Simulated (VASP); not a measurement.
# Mn (P6_3/mmc) in VASP: further runs, part 2 of 2

VASP 6.6.1. The steps go on from the part before.

## Step 4: Single point, PBEsol (strain +0.030 along x and y, -0.030 along z)

Contents of INCAR:

```
ALGO = Fast
EDIFF = 1E-6
ENCUT = 520
GGA = PS
ISIF = 2
ISMEAR = 0
LASPH = T
LCHARG = F
LREAL = F
LWAVE = F
NBANDS = 20
NELM = 100
PREC = Accurate
SIGMA = 0.15
```

Contents of KPOINTS:

```
k-points
0
Gamma
  21 21 12
```

Contents of POSCAR:

```
Mn
1.0
    2.5581551436      0.0000000000      0.0000000000
   -1.2790775718      2.2154273412      0.0000000000
    0.0000000000      0.0000000000      3.9054091500
Mn
2
Direct
    0.6666666667      0.3333333333      0.7500000000
    0.3333333333      0.6666666667      0.2500000000
```

Potentials or basis: VASP PAW PBE potentials, release 64 (Mn_pv).

Launch:

```sh
$ cat potpaw_PBE.64/Mn_pv/POTCAR > POTCAR
$ mpirun -np 1 vasp_std > vasp.out
```

OUTCAR:

```text
EDIFF = 1E-6
   ENCUT = 520
   GGA = PS
   ISIF = 2
   ISMEAR = 0
   LASPH = T
   LREAL = F
   NELM = 100
   PREC = Accurate

 ion  position               nearest neighbor table
   1  0.667  0.333  0.750-   2 2.45   2 2.45   2 2.45   2 2.45   2 2.45   2 2.45
   2  0.333  0.667  0.250-   1 2.45   1 2.45   1 2.45   1 2.45   1 2.45   1 2.45

  LATTYP: Found a hexagonal cell.
 ALAT       =     2.5581551436
 C/A-ratio  =     1.5266506255

  Lattice vectors:

 A1 = (   2.5581551436,   0.0000000000,   0.0000000000)
 A2 = (  -1.2790775718,   2.2154273412,   0.0000000000)
 A3 = (   0.0000000000,   0.0000000000,   3.9054091500)

Analysis of symmetry for initial positions (statically):
=====================================================================
 Subroutine PRICEL returns:
 Original cell was already a primitive cell.

 Routine SETGRP: Setting up the symmetry group for a
 hexagonal supercell.

 Subroutine GETGRP returns: Found 24 space group operations
 (whereof 12 operations were pure point group operations)
 out of a pool of 24 trial point group operations.

The static configuration has the point symmetry D_3d.
 The point group associated with its full space group is D_6h.

Analysis of symmetry for dynamics (positions and initial velocities):
=====================================================================
 Subroutine PRICEL returns:
 Original cell was already a primitive cell.

 Routine SETGRP: Setting up the symmetry group for a
 hexagonal supercell.

 Subroutine GETGRP returns: Found 24 space group operations
 (whereof 12 operations were pure point group operations)
 out of a pool of 24 trial point group operations.

[... 107 lines left out ...]
   ISIF   =      2    stress and relaxation
   ISYM   =      2    0-nonsym 1-usesym 2-fastsym
   POTIM  = 0.5000    time-step for ionic-motion
   TEBEG  =    0.0;   TEEND  =   0.0 temperature during run
   PSTRESS=    0.0 pullay stress
   NELECT =      26.0000    total number of electrons
   NUPDOWN=      -1.0000    fix difference up-down
   EMIN   =  10.00;   EMAX   =-10.00  energy-range for DOS
   EFERMI =   0.00;   METHOD = LEGACY
   ISMEAR =     0;   SIGMA  =   0.15  broadening in eV -4-tet -1-fermi 0-gaus
   EFERMI_NEDOS =   21; number of points for ismear=-14 and -15
   IALGO  =     68    algorithm
   IMIX   =      4    mixing-type and parameters
     AMIX     =   0.40;   BMIX     =  1.00
     AMIX_MAG =   1.60;   BMIX_MAG =  1.00
  volume/ion in A,a.u.               =      11.07        74.68
  Fermi-wavevector in a.u.,A,eV,Ry     =   1.727358  3.264233 40.596587  2.983765
  Thomas-Fermi vector in A             =   2.802496
   LORBIT       =      0    0 simple, 1 ext, 2 COOP (PROOUT), +10 PAW based schemes
   GGA     = PS    functional components
   LHFCALC =     F    Hartree Fock is set to
   AEXX    =    0.0000 exact exchange contribution
   IVDW    =     0    specifies the selected vdW correction
   LEPSILON=     F    determine dielectric tensor
   LRPA    =     F    only Hartree local field effects (RPA)
 non-spin polarized calculation
 RMM-DIIS sequential band-by-band and
 Gauss-broadening in eV      SIGMA  =   0.15
  energy-cutoff  :      520.00
  volume of cell :       22.13
 maximum number of plane-waves:       626
 NGX is ok and might be reduce to    20
   NGX =  9   NGY =  9   NGZ = 15

 number of electron      25.9999980 magnetization

 Free energy of the ion-electron system (eV)
  ---------------------------------------------------
  ext. energy  EPLUGINS =         0.00000000
  ---------------------------------------------------
  free energy    TOTEN  =       -19.29703948 eV

  energy without entropy =      -19.25924769  energy(sigma->0) =      -19.27814359

 E-fermi :   9.7813     XC(G=0): -14.0035

 val. band max:        9.7799785614   @ k =   0.3333   0.1905   0.4167
 cond. band min:       9.7818609969   @ k =   0.1905   0.0476   0.2500
 fundamental gap:      0.0018824355
 Fermi energy:         9.7813157431

 k-point     1 :       0.0000    0.0000    0.0000
  band No.  band energies     occupation
      1     -38.2808      2.00000
      2     -37.7271      2.00000
      3     -37.7271      2.00000
      4     -37.5960      2.00000
      5     -37.5960      2.00000
      6     -37.4763      2.00000
[... 541 lines left out ...]
     19      19.6193      0.00000
     20      23.8977      0.00000

 [... further k-points ...]
[... 5 lines left out ...]
  --------------------------------------------------------------------------------------
  -------------------------------------------------------------------------------------
  Total       -3.1076538     -3.1076538     -0.9784797      0.0000000      0.0000000      0.0000000
  in kB     -224.9532556   -224.9532557    -70.8290606      0.0000000      0.0000000      0.0000000
  external PRESSURE =    -173.5785240 kB  Pullay stress =       0.0000000 kB

 VOLUME and BASIS-vectors are now :
 -----------------------------------------------------------------------------
  energy-cutoff  :      520.00
  volume of cell :       22.13
      direct lattice vectors                 reciprocal lattice vectors
     2.558155144  0.000000000  0.000000000     0.390906706  0.225690092  0.000000000
    -1.279077572  2.215427341  0.000000000     0.000000000  0.451380184  0.000000000
     0.000000000  0.000000000  3.905409150     0.000000000  0.000000000  0.256055118

 POSITION                                       TOTAL-FORCE (eV/Angst)
 -----------------------------------------------------------------------------------
      1.27908      0.73848      2.92906        -0.000000      0.000000      0.000000
     -0.00000      1.47695      0.97635         0.000000     -0.000000      0.000000
 -----------------------------------------------------------------------------------
    total drift:                               -0.000000      0.000000     -0.000000

  FREE ENERGIE OF THE ION-ELECTRON SYSTEM (eV)
  ---------------------------------------------------
  free  energy   TOTEN  =       -19.2970394823 eV

  energy  without entropy=      -19.2592476922  energy(sigma->0) =      -19.27814359
```

OSZICAR:

```text
N       E                     dE             d eps       ncg     rms          rms(c)
DAV:   1     0.246648297853E+03    0.24665E+03   -0.15732E+04 13560   0.183E+03
DAV:   2    -0.135940567586E+02   -0.26024E+03   -0.25238E+03 13508   0.458E+02
DAV:   3    -0.230814942600E+02   -0.94874E+01   -0.93784E+01 14432   0.103E+02
DAV:   4    -0.231782466309E+02   -0.96752E-01   -0.96741E-01 14568   0.103E+01
DAV:   5    -0.231802178809E+02   -0.19712E-02   -0.19712E-02 14480   0.148E+00    0.194E+01
RMM:   6    -0.194746710531E+02    0.37055E+01   -0.18115E+01 14092   0.435E+01    0.345E+00
RMM:   7    -0.193192538386E+02    0.15542E+00   -0.83843E-01 14278   0.973E+00    0.113E+00
RMM:   8    -0.193040761668E+02    0.15178E-01   -0.32838E-02 14376   0.169E+00    0.640E-01
RMM:   9    -0.192970303177E+02    0.70458E-02   -0.67606E-03 14586   0.105E+00    0.967E-02
RMM:  10    -0.192970462335E+02   -0.15916E-04   -0.15637E-03 16020   0.461E-01    0.491E-02
RMM:  11    -0.192970502216E+02   -0.39881E-05   -0.18549E-04 15859   0.147E-01    0.279E-02
RMM:  12    -0.192970560534E+02   -0.58318E-05   -0.22280E-05 14780   0.472E-02    0.332E-02
RMM:  13    -0.192970494887E+02    0.65647E-05   -0.39800E-06 10766   0.203E-02    0.280E-02
RMM:  14    -0.192970400451E+02    0.94436E-05   -0.87649E-06 13366   0.295E-02    0.126E-02
RMM:  15    -0.192970394823E+02    0.56280E-06   -0.88654E-07  7723   0.875E-03
   1 F= -.19297039E+02 E0= -.19278144E+02  d E =-.377918E-01
```

It took 3 min on 1 thread of Intel Xeon Platinum 8375C at 2.90GHz (Ice Lake), shared host; peak memory 0.22 GiB.

What came out:

```
Free energy            : -19.2970 eV
Pressure               : -17.4 GPa
Band gap on the k mesh : zero (band 13 reaches 10.71 eV, above the bottom of band 14 at 8.65 eV)
```

Stress tensor (GPa, compression positive):
```
-22.50   0.00   0.00
  0.00 -22.50   0.00
  0.00   0.00  -7.08
```

Levels at points of the mesh, in eV from the Fermi level:
```csv
k point,band 11,band 12,band 13,band 14,band 15,band 16
"(0.00, 0.00, 0.00)",-0.49,-0.40,-0.40,-0.20,-0.20,1.44
"(0.00, 0.00, 0.50)",-1.13,-1.13,-1.13,-1.13,1.21,1.21
```

Caveat: the cell differs from its parent crystal (strain +0.030 along x and y, -0.030 along z); the PAW data sets were made with another functional, which shifts forces and pressure a little; the run has no spin polarisation. Spin polarisation is off, so any magnetic state and its effect on volume and gap are missing.

## Step 5: Summary

```csv
cell,gap on the mesh (eV),pressure (GPa)
"a = 2.484, b = 2.484, c = 4.087 Å, angles 90.0, 90.0, 120.0°, 2 atoms",none,-15.3
"a = 2.484, b = 2.484, c = 4.147 Å, angles 90.0, 90.0, 120.0°, 2 atoms",none,-18.6
"a = 2.558, b = 2.558, c = 3.905 Å, angles 90.0, 90.0, 120.0°, 2 atoms",none,-17.4
```

Alike in all rows: task single point; level PBEsol; potentials or basis VASP PAW PBE potentials, release 64 (Mn_pv); no spin polarisation; k mesh 21 × 21 × 12; cutoff (eV) 520; smearing gaussian 0.15 eV.

Caveats: the PAW data sets were made with another functional, which shifts forces and pressure a little; the run has no spin polarisation.

Absolute energies hang on the potentials; compare differences alone.
